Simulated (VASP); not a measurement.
Wanted: the native input for a VASP 6.6.1 run.

- Task: relaxation of cell and atoms
- Functional: PBEsol
- Potentials or basis: VASP PAW PBE potentials, release 64 (Zr_sv, B)
- Cutoff: 600 eV
- k mesh: 16 × 16 × 12
- Occupations: fermi-dirac, width 0.1 eV
- Spin: no spin polarisation
- Target pressure: 15 GPa
- Dipole correction: no
- Further INCAR settings: ALGO = Normal; EDIFF = 1e-06; IBRION = 2; EDIFFG = -0.002; NSW = 100; ISIF = 3

The structure of ZrB2 lies in POSCAR:

```
ZrB2
1.0
    3.1552029036      0.0000000000      0.0000000000
   -1.5776014518      2.7324858686      0.0000000000
    0.0000000000      0.0000000000      3.5063834979
Zr B
1 2
Direct
    0.0000000000      0.0000000000      0.0000000000
    0.3333333333      0.6666666667      0.5000000000
    0.6666666667      0.3333333333      0.5000000000
```

The input as run:

INCAR

```
SYSTEM = ZrB2
PREC = Accurate
ENCUT = 600
EDIFF = 1E-6
ISMEAR = -1
SIGMA = 0.1
LREAL = .FALSE.
LASPH = .TRUE.
NELM = 100
ALGO = Normal
ISIF = 3
LWAVE = .FALSE.
LCHARG = .FALSE.
GGA = PS
IBRION = 2
NSW = 100
EDIFFG = -0.002
PSTRESS = 150.0
```

KPOINTS

```
Automatic mesh
0
G
  16 16 12
  0 0 0
```

Potentials or basis: VASP PAW PBE potentials, release 64 (Zr_sv, B).

Command:

```console
$ cat potpaw_PBE.64/Zr_sv/POTCAR potpaw_PBE.64/B/POTCAR > POTCAR
$ mpirun -np 1 vasp_std > vasp.out
```

It gave:

| Quantity | Value |
| --- | --- |
| Relaxed volume | 9.56 Å³/atom |
| Relaxed cell | a = 3.103 Å, b = 3.103 Å, c = 3.439 Å, α = 90.00°, β = 90.00°, γ = 120.00° |
| Space group after relaxing (to 0.1 Å) | P6/mmm (No. 191) |
| Energy change on relaxing (the run minimises the enthalpy) | +23.7 meV/atom |
| Ionic steps | 10 |
| Pressure after relaxing | 15.0 GPa |
| Band gap on the k mesh | zero (bands 9 and 10 overlap by 1.21 eV) |

Caveat: the cell is relaxed towards a set pressure, so the run minimises the enthalpy, not the energy; the PAW data sets were made with another functional, which shifts forces and pressure a little.

Run time: 8.8 min on 1 thread of Oxide Virtual Turin-like Processor, with other jobs on the host, peak memory 0.22 GiB.
